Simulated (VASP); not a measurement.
Here is a VASP 6.6.1 calculation.

The input POSCAR:

```
KBr
1.0
    0.0000000000      3.3024386828      3.2654513696
    3.3024386828      0.0000000000      3.2654513696
    3.3024386828      3.3024386828      0.0000000000
K Br
1 1
Direct
    0.0000000000      0.0000000000      0.0000000000
    0.5000000000      0.5000000000      0.5000000000
```

File INCAR.step1:

```
SYSTEM = KBr
PREC     = Accurate       ! precision mode
ENCUT    = 520            ! plane-wave cutoff, eV
EDIFF    = 1E-5           ! SCF threshold, eV
ISMEAR   = 0              ! smearing method
SIGMA    = 0.01           ! smearing width, eV
LREAL    = .FALSE.        ! projectors in reciprocal space
LASPH    = .TRUE.         ! aspherical terms in the spheres
NELM     = 80             ! most SCF steps
ALGO     = Normal         ! electronic algorithm
ISIF     = 2              ! what is computed and relaxed
LWAVE    = .TRUE.         ! write WAVECAR
LCHARG   = .FALSE.        ! write CHGCAR
NBANDS   = 15             ! bands
GGA      = PE             ! functional
```

Contents of INCAR.step2:

```
SYSTEM = KBr
PREC     = Accurate       ! precision mode
ENCUT    = 520            ! plane-wave cutoff, eV
EDIFF    = 1E-6           ! SCF threshold, eV
ISMEAR   = 0              ! smearing method
SIGMA    = 0.01           ! smearing width, eV
LREAL    = .FALSE.        ! projectors in reciprocal space
LASPH    = .TRUE.         ! aspherical terms in the spheres
NELM     = 80             ! most SCF steps
ALGO     = Normal         ! electronic algorithm
ISIF     = 2              ! what is computed and relaxed
LWAVE    = .FALSE.        ! write WAVECAR
LCHARG   = .FALSE.        ! write CHGCAR
GGA      = PE             ! functional
LHFCALC  = .TRUE.         ! exact exchange
HFSCREEN = 0.2079         ! screening, 1/A
PRECFOCK = Normal       
NBANDS   = 15             ! bands
ISTART   = 1
```

File KPOINTS:

```
Automatic mesh
0
G
  4 4 4
  0 0 0
```

Potentials or basis: VASP PAW PBE potentials, release 64 (K_sv, Br).

Launch:

```sh
$ cat potpaw_PBE.64/K_sv/POTCAR potpaw_PBE.64/Br/POTCAR > POTCAR
$ cp INCAR.step1 INCAR
$ mpirun -np 1 vasp_std > vasp.out
$ cp INCAR.step2 INCAR
$ mpirun -np 1 vasp_std > vasp.out
```

**Question.** Estimate the band gap on the k mesh.

**Answer.** 5.62 eV.

**Question.** Predict the pressure.

**Answer.** 0.6 GPa.

Stress tensor (GPa, compression positive):
```
0.51 0.00 0.00
0.00 0.51 0.00
0.00 0.00 0.91
```

Caveat: the cell differs from its parent crystal (uniaxial z strain -1.1%); the PAW data sets were made with another functional, which shifts forces and pressure a little.

Cost: the HSE06 single point behind this (2 atoms in its input) took 15 min (wall time) on one MPI rank of AMD EPYC 7R43 (Zen 3). The host was shared with other jobs, which can slow a run.
